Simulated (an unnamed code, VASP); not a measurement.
**Two plane-wave programs on Ti2C**

INCAR

```
PREC     = Accurate       # precision mode
ENCUT    = 520            # plane-wave cutoff, eV
EDIFF    = 1E-6           # SCF threshold, eV
ISMEAR   = -1             # smearing method
SIGMA    = 0.05           # smearing width, eV
LREAL    = False          # projectors in reciprocal space
LASPH    = True           # aspherical terms in the spheres
NELM     = 100            # most SCF steps
ALGO     = Normal         # electronic algorithm
ISIF     = 2              # what is computed and relaxed
LWAVE    = False          # write WAVECAR
LCHARG   = False          # write CHGCAR
GGA      = PS             # functional
NBANDS   = 21             # bands
```

Contents of KPOINTS:

```
Automatic mesh
0
Gamma
  10 10 10
```

Contents of POSCAR:

```
Ti2C
1.0
    1.5303576132      0.8835523799      4.7814616989
   -1.5303576132      0.8835523799      4.7814616989
    0.0000000000     -1.7671047599      4.7814616989
Ti C
2 1
Direct
    0.7545021700      0.7545021700      0.7545021700
    0.2454978300      0.2454978300      0.2454978300
    0.5000000000      0.5000000000      0.5000000000
```

Contents of input.yaml:

```yaml
crystal:
  lattice:
    - [1.5303576132, 0.8835523799, 4.7814616989]
    - [-1.5303576132, 0.8835523799, 4.7814616989]
    - [0.0, -1.7671047599, 4.7814616989]
  atoms:
    - { symbol: Ti, position: [0.75450217, 0.75450217, 0.75450217] }
    - { symbol: Ti, position: [0.24549783, 0.24549783, 0.24549783] }
    - { symbol: C, position: [0.5, 0.5, 0.5] }
hamiltonian:
  xc: pbesol
  pseudopotentials: { kind: paw }
kpoints:
  mp_grid: { grid: [10, 10, 10] }
scf:
  occupations: { method: fermi_dirac, width: 0.05 }
output:
  forces: true
  stress: true
  eigenvalues: true
```

Alike in both runs: task single point; functional PBEsol; k mesh 10 × 10 × 10; occupations fermi-dirac, width 0.05 eV; no spin polarisation.

|  | VASP | unnamed code |
| --- | --- | --- |
| version | VASP 6.6.1 | unnamed code |
| potentials or method | VASP PAW PBE potentials, release 64 (Ti_sv, C) | unnamed-code PAW |
| plane-wave cutoff (eV) | 520 | 420 |
| valence electrons in the cell | 28 | 28 |

|  | VASP | unnamed code | unnamed code less VASP |
| --- | --- | --- | --- |
| gap on the k mesh at the Fermi level (eV) | none | none | - |
| pressure (GPa) | -0.8 | -0.9 | -0.15 |
| traceless stress, the component that is largest in VASP (GPa) | 0.32 | 0.34 | +0.024 |
| rms of the force components (eV/Å) | 0.027 | 0.015 | -0.0118 |

VASP's potentials were made for PBE, not for PBEsol. Atom by atom the forces differ by 0.012 eV/Å (rms over components). A gap of «none» marks a metal or a gap that the smearing closes.

How long it took:

- unnamed code: 2.7 s of wall time on 1 thread of an Intel Xeon at 2.3 GHz, started by `dft run input.yaml --threads 1 --pin off --max-ram 3584MiB --backend cpu --events-out ev --progress --plain --runs-dir out`.

Each time is that of a single run on a host shared with other jobs, which can slow it. A time includes anything else that the run computed. The unnamed code was a development build. These times show the scale of the cost.
